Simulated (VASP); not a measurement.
# KCdCO3F (P-6m2) in VASP: relaxation of cell and atoms with PBE

Aim: the relaxation of cell and atoms of KCdCO3F with PBE.

Program: VASP 6.6.1. These are calculated values, not measurements. Logs are shortened: lines on timing, memory, paths and dates and some standing lists are left out, and cuts for length are marked.

## (1) The cell of the first run

It takes space group P-6m2 (No. 187, hexagonal). The conventional cell has a = 5.132 Å, b = 5.132 Å, c = 4.432 Å, α = 90.00°, β = 90.00°, γ = 120.00°. Within 3.8 Å of K (site symmetry -6m2) lie 6 O at 2.80 Å and 3 F at 2.96 Å and 6 Cd at 3.70 Å and 6 C at 3.70 Å. Cd (site symmetry -6m2) has 2 F at 2.22 Å and 6 O at 2.58 Å and 3 C at 2.96 Å within 3.0 Å. C (site symmetry -6m2) has 3 O at 1.25 Å within 1.7 Å. O (site symmetry mm2) has 1 C at 1.25 Å within 1.7 Å. F (site symmetry -6m2) has 2 Cd at 2.22 Å and 3 K at 2.96 Å within 3.0 Å.

## (2) Relaxation of cell and atoms, PBE

Contents of INCAR:

```
PREC     = Accurate       # precision mode
ENCUT    = 700            # plane-wave cutoff, eV
EDIFF    = 1E-7           # SCF threshold, eV
ISMEAR   = 0              # smearing method
SIGMA    = 0.1            # smearing width, eV
LREAL    = False          # projectors in reciprocal space
LASPH    = True           # aspherical terms in the spheres
NELM     = 120            # most SCF steps
ALGO     = Normal         # electronic algorithm
ISIF     = 3              # what is computed and relaxed
LWAVE    = False          # write WAVECAR
LCHARG   = False          # write CHGCAR
GGA      = PE             # functional
IBRION   = 2              # ionic algorithm
NSW      = 100            # ionic steps
EDIFFG   = -0.05          # ionic threshold
GGA_COMPAT= False        
NELMIN   = 4
```

Contents of KPOINTS:

```
Automatic mesh
0
Gamma
  6 6 4
```

Contents of POSCAR:

```
KCdCO3F
1.0
    5.1324000000      0.0000000000      0.0000000000
   -2.5662000000      4.4447887824      0.0000000000
    0.0000000000      0.0000000000      4.4324000000
K Cd C O F
1 1 1 3 1
Direct
    0.0000000000      0.0000000000      0.0000000000
    0.6666666667      0.3333333333      0.5000000000
    0.3333333333      0.6666666667      0.5000000000
    0.1925000000      0.3850000000      0.5000000000
    0.1925000000      0.8075000000      0.5000000000
    0.6150000000      0.8075000000      0.5000000000
    0.6666666667      0.3333333333      0.0000000000
```

Potentials or basis: VASP PAW PBE potentials, release 64 (K_sv, Cd_sv_GW, C, O, F).

Run with:

```bash
cat potpaw_PBE.64/K_sv/POTCAR potpaw_PBE.64/Cd_sv_GW/POTCAR potpaw_PBE.64/C/POTCAR potpaw_PBE.64/O/POTCAR potpaw_PBE.64/F/POTCAR > POTCAR
mpirun -np 1 vasp_std > vasp.out
```

OUTCAR:

```text
PREC = Accurate
   ENCUT = 700
   EDIFF = 1E-7
   ISMEAR = 0
   LREAL = False
   LASPH = True
   NELM = 120
   ISIF = 3
   GGA = PE
   IBRION = 2
   NSW = 100
   EDIFFG = -0.05
   NELMIN = 4

 ion  position               nearest neighbor table
   1  0.000  0.000  0.000-   6 2.80   6 2.80   5 2.80   5 2.80   4 2.80   4 2.80
   2  0.667  0.333  0.500-   7 2.22   7 2.22
   3  0.333  0.667  0.500-   5 1.25   6 1.25   4 1.25
   4  0.193  0.385  0.500-   3 1.25   1 2.80   1 2.80
   5  0.193  0.807  0.500-   3 1.25   1 2.80   1 2.80
   6  0.615  0.807  0.500-   3 1.25   1 2.80   1 2.80
   7  0.667  0.333  0.000-   2 2.22   2 2.22

  LATTYP: Found a hexagonal cell.
 ALAT       =     5.1324000000
 C/A-ratio  =     0.8636115657

  Lattice vectors:

 A1 = (   5.1324000000,   0.0000000000,   0.0000000000)
 A2 = (  -2.5662000000,   4.4447887824,   0.0000000000)
 A3 = (   0.0000000000,   0.0000000000,   4.4324000000)

Analysis of symmetry for initial positions (statically):
=====================================================================
 Subroutine PRICEL returns:
 Original cell was already a primitive cell.

 Routine SETGRP: Setting up the symmetry group for a
 hexagonal supercell.

 Subroutine GETGRP returns: Found 12 space group operations
 (whereof 12 operations were pure point group operations)
 out of a pool of 24 trial point group operations.

The static configuration has the point symmetry D_3h.

Analysis of symmetry for dynamics (positions and initial velocities):
=====================================================================
 Subroutine PRICEL returns:
 Original cell was already a primitive cell.

 Routine SETGRP: Setting up the symmetry group for a
 hexagonal supercell.

 Subroutine GETGRP returns: Found 12 space group operations
 (whereof 12 operations were pure point group operations)
 out of a pool of 24 trial point group operations.

The dynamic configuration has the point symmetry D_3h.

 Subroutine INISYM returns: Found 12 space group operations
 (whereof 12 operations are pure point group operations),
 and found     1 'primitive' translations

----------------------------------------------------------------------------------------

                                     Primitive cell

  volume of cell :     101.1138

  direct lattice vectors                    reciprocal lattice vectors
     5.132400000  0.000000000  0.000000000     0.194840620  0.112491285  0.000000000
    -2.566200000  4.444788782  0.000000000     0.000000000  0.224982569  0.000000000
     0.000000000  0.000000000  4.432400000     0.000000000  0.000000000  0.225611407

  length of vectors
     5.132400000  5.132400000  4.432400000     0.224982569  0.224982569  0.225611407

  position of ions in fractional coordinates (direct lattice)
     0.000000000  0.000000000  0.000000000
     0.666666667  0.333333333  0.500000000
     0.333333333  0.666666667  0.500000000
     0.192500000  0.385000000  0.500000000
     0.192500000  0.807500000  0.500000000
     0.615000000  0.807500000  0.500000000
     0.666666667  0.333333333  0.000000000

  ion indices of the primitive-cell ions
   primitive index   ion index
                 1           1
                 2           2
                 3           3
                 4           4
                 5           5
                 6           6
                 7           7

----------------------------------------------------------------------------------------

 KPOINTS: Automatic mesh

Automatic generation of k-mesh.
 Grid dimensions read from file:
 generate k-points for:    6    6    4

 Generating k-lattice:

  Cartesian coordinates                     Fractional coordinates (reciprocal lattice)
     0.032473437  0.018748547  0.000000000     0.166666667 -0.000000000  0.000000000
     0.000000000  0.037497095  0.000000000     0.000000000  0.166666667  0.000000000
     0.000000000  0.000000000  0.056402852     0.000000000  0.000000000  0.250000000

  Length of vectors
     0.037497095  0.037497095  0.056402852

  Shift w.r.t. Gamma in fractional coordinates (k-lattice)
     0.000000000  0.000000000  0.000000000

 Subroutine IBZKPT returns following result:
 ===========================================

 Found     21 irreducible k-points:

 Following reciprocal coordinates:
            Coordinates               Weight
  0.000000  0.000000  0.000000      1.000000
  0.166667  0.000000  0.000000      6.000000
  0.333333 -0.000000  0.000000      6.000000
  0.500000 -0.000000  0.000000      3.000000
  0.166667  0.166667  0.000000      6.000000
  0.333333  0.166667  0.000000     12.000000
[... 13 lines left out ...]
  0.333333  0.166667  0.500000     12.000000
  0.333333  0.333333  0.500000      2.000000
   k-points           NKPTS =     21   k-points in BZ     NKDIM =     21   number of bands    NBANDS=     34
   number of dos      NEDOS =    301   number of ions     NIONS =      7
   total plane-waves  NPLWV =  92160
   dimension x,y,z NGX =    48 NGY =   48 NGZ =   40
   dimension x,y,z NGXF=    96 NGYF=   96 NGZF=   80
   ions per type =               1   1   1   3   1
   NGX,Y,Z   is equivalent  to a cutoff of  15.55, 15.55, 15.00 a.u.
   NGXF,Y,Z  is equivalent  to a cutoff of  31.10, 31.10, 30.01 a.u.
 SYSTEM =  unknown system
   PREC   = accura    normal or accurate (medium, high low for compatibility)
   ISTART =      0    job   : 0-new  1-cont  2-samecut
   ICHARG =      2    charge: 1-file 2-atom 10-const
   ISPIN  =      1    spin polarized calculation?
   LNONCOLLINEAR =      F non collinear calculations
   LSORBIT =      F    spin-orbit coupling
   LASPH  =      T    aspherical Exc in radial PAW
   ENCUT  =  700.0 eV  51.45 Ry    7.17 a.u.  11.07 11.07  9.56*2*pi/ulx,y,z
   NELM   =    120;   NELMIN=  4; NELMDL= -5     # of ELM steps
   EDIFF  = 0.1E-06   stopping-criterion for ELM
   LREAL  =      F    real-space projection
   EDIFFG = -.5E-01   stopping-criterion for IOM
   NSW    =    100    number of steps for IOM
   IBRION =      2    ionic relax: 0-MD 1-quasi-New 2-CG
   NFREE  =      1    steps in history (QN), initial steepest desc. (CG)
   ISIF   =      3    stress and relaxation
   ISYM   =      2    0-nonsym 1-usesym 2-fastsym
   POTIM  = 0.5000    time-step for ionic-motion
   TEBEG  =    0.0;   TEEND  =   0.0 temperature during run
   PSTRESS=    0.0 pullay stress
   NELECT =      58.0000    total number of electrons
   NUPDOWN=      -1.0000    fix difference up-down
   EMIN   =  10.00;   EMAX   =-10.00  energy-range for DOS
   EFERMI =   0.00;   METHOD = LEGACY
   ISMEAR =     0;   SIGMA  =   0.10  broadening in eV -4-tet -1-fermi 0-gaus
   EFERMI_NEDOS =   21; number of points for ismear=-14 and -15
   IALGO  =     38    algorithm
   IMIX   =      4    mixing-type and parameters
     AMIX     =   0.40;   BMIX     =  1.00
     AMIX_MAG =   1.60;   BMIX_MAG =  1.00
  volume/ion in A,a.u.               =      14.44        97.48
  Fermi-wavevector in a.u.,A,eV,Ry     =   1.360235  2.570472 25.174036  1.850239
  Thomas-Fermi vector in A             =   2.486915
   LORBIT       =      0    0 simple, 1 ext, 2 COOP (PROOUT), +10 PAW based schemes
   GGA     = PE    functional components
   LHFCALC =     F    Hartree Fock is set to
   AEXX    =    0.0000 exact exchange contribution
   IVDW    =     0    specifies the selected vdW correction
   LEPSILON=     F    determine dielectric tensor
   LRPA    =     F    only Hartree local field effects (RPA)
 conjugate gradient relaxation of ions
 non-spin polarized calculation
 Gauss-broadening in eV      SIGMA  =   0.10
  energy-cutoff  :      700.00
  volume of cell :      101.11
 maximum number of plane-waves:      4293
 NGX is ok and might be reduce to    48

--------------------------------------- Ionic step        1  -------------------------------------------

 number of electron      58.0000006 magnetization

 Free energy of the ion-electron system (eV)
  ---------------------------------------------------
  ext. energy  EPLUGINS =         0.00000000
  ---------------------------------------------------
  free energy    TOTEN  =       -39.72726602 eV

  energy without entropy =      -39.72726602  energy(sigma->0) =      -39.72726602

------------------------ aborting loop because EDIFF is reached ----------------------------------------

  FORCE on cell =-STRESS in cart. coord.  units (eV):
  Direction    XX          YY          ZZ          XY          YZ          ZX
  --------------------------------------------------------------------------------------
  -------------------------------------------------------------------------------------
  Total        5.9099502      5.9099502      0.4494619     -0.0000000      0.0000000      0.0000000
  in kB       93.6448365     93.6448365      7.1218509     -0.0000000      0.0000000      0.0000000
  external PRESSURE =      64.8038413 kB  Pullay stress =       0.0000000 kB
[... 231 lines left out ...]
  energy  without entropy=      -39.9467470138  energy(sigma->0) =      -39.94674701

--------------------------------------- Ionic step        7  -------------------------------------------

 number of electron      57.9999998 magnetization

 Free energy of the ion-electron system (eV)
  ---------------------------------------------------
  ext. energy  EPLUGINS =         0.00000000
  ---------------------------------------------------
  free energy    TOTEN  =       -39.95005392 eV

  energy without entropy =      -39.95005392  energy(sigma->0) =      -39.95005392

 E-fermi :   1.3209     XC(G=0):  -9.3074

 val. band max:        0.6777485962   @ k =   0.0000   0.0000   0.5000
 cond. band min:       2.4915486674   @ k =   0.0000   0.0000   0.0000
 fundamental gap:      1.8138000712
 Fermi energy:         1.3209280413

 k-point     1 :       0.0000    0.0000    0.0000
  band No.  band energies     occupation
      1     -99.9089      2.00000
      2     -60.9985      2.00000
      3     -60.9985      2.00000
      4     -60.9870      2.00000
      5     -27.0287      2.00000
      6     -21.1059      2.00000
[... 800 lines left out ...]
  FREE ENERGIE OF THE ION-ELECTRON SYSTEM (eV)
  ---------------------------------------------------
  free  energy   TOTEN  =       -39.9500539208 eV

  energy  without entropy=      -39.9500539208  energy(sigma->0) =      -39.95005392

 reached required accuracy - stopping structural energy minimisation
```

It took 12 min on 1 thread of Intel Xeon Platinum 8259CL at 2.50GHz (Skylake/Cascade Lake), shared host; peak memory 0.42 GiB.

Results:

* Free energy: -39.9501 eV
* Relaxed volume: 14.54 Å³/atom
* Relaxed cell: a = 5.126 Å, b = 5.126 Å, c = 4.472 Å, α = 90.00°, β = 90.00°, γ = 120.00°
* Space group after relaxing (to 0.1 Å): P-6m2 (No. 187)
* Energy gained by relaxing: 31.8 meV/atom
* Ionic steps: 7
* Pressure after relaxing: 0.2 GPa
* Largest force after relaxing: 0.024 eV/Å
* Band gap on the k mesh: 1.81 eV

Forces on the atoms (eV/Å):
```
K    0.000  0.000  0.000
Cd   0.000  0.000  0.000
C    0.000  0.000  0.000
O    0.000 -0.024  0.000
O   -0.021  0.012  0.000
O    0.021  0.012  0.000
F    0.000  0.000  0.000
```

Stress tensor (GPa, compression positive):
```
0.20 0.00 0.00
0.00 0.20 0.00
0.00 0.00 0.29
```

Step by step:
| step | energy change (eV) | largest force (eV/Å) | pressure (GPa) | volume (Å³) |
| --- | --- | --- | --- | --- |
| 1 | 0.0000 | 3.4409 | 6.48 | 101.11 |
| 2 | 1.9167 | 6.4967 | -14.36 | 109.86 |
| 3 | -0.2131 | 0.3470 | -1.04 | 102.93 |
| 4 | -0.2168 | 0.0316 | -0.39 | 102.73 |
| 5 | -0.2170 | 0.0591 | -0.21 | 102.67 |
| 6 | -0.2195 | 0.0504 | -0.11 | 102.45 |
| 7 | -0.2228 | 0.0245 | 0.23 | 101.77 |

Final structure:
```yaml
crystal:
  lattice:
    - [5.12628, 0.00000, 0.00000]
    - [-2.56314, 4.43949, 0.00000]
    - [0.00000, 0.00000, 4.47170]
  atoms:
    - { symbol: K, position: [0.00000, 0.00000, 0.00000] }
    - { symbol: Cd, position: [0.66667, 0.33333, 0.50000] }
    - { symbol: C, position: [0.33333, 0.66667, 0.50000] }
    - { symbol: O, position: [0.18735, 0.37470, 0.50000] }
    - { symbol: O, position: [0.18735, 0.81265, 0.50000] }
    - { symbol: O, position: [0.62530, 0.81265, 0.50000] }
    - { symbol: F, position: [0.66667, 0.33333, 0.00000] }
```

Levels at points of the mesh, in eV from the valence-band top:
| k point | band 26 | band 27 | band 28 | band 29 | band 30 | band 31 | band 32 | band 33 |
| --- | --- | --- | --- | --- | --- | --- | --- | --- |
| (0.00, 0.00, 0.00) | -1.73 | -1.42 | -1.42 | 0.00 | 1.81 | 5.79 | 6.30 | 8.92 |
| (0.50, 0.00, 0.00) | -1.90 | -1.40 | -1.38 | -0.13 | 3.98 | 5.85 | 6.10 | 8.47 |
| (0.00, 0.00, 0.50) | -1.87 | -1.36 | -1.36 | 0.00 | 4.02 | 5.11 | 6.35 | 9.10 |
| (0.50, 0.00, 0.50) | -1.65 | -1.36 | -1.32 | -0.13 | 5.45 | 5.94 | 6.93 | 7.76 |

Caveat: the relaxation stopped at a loose force limit of 0.05 eV/Å, so its end isn't a converged minimum. Zero-point motion and thermal expansion aren't in these numbers.
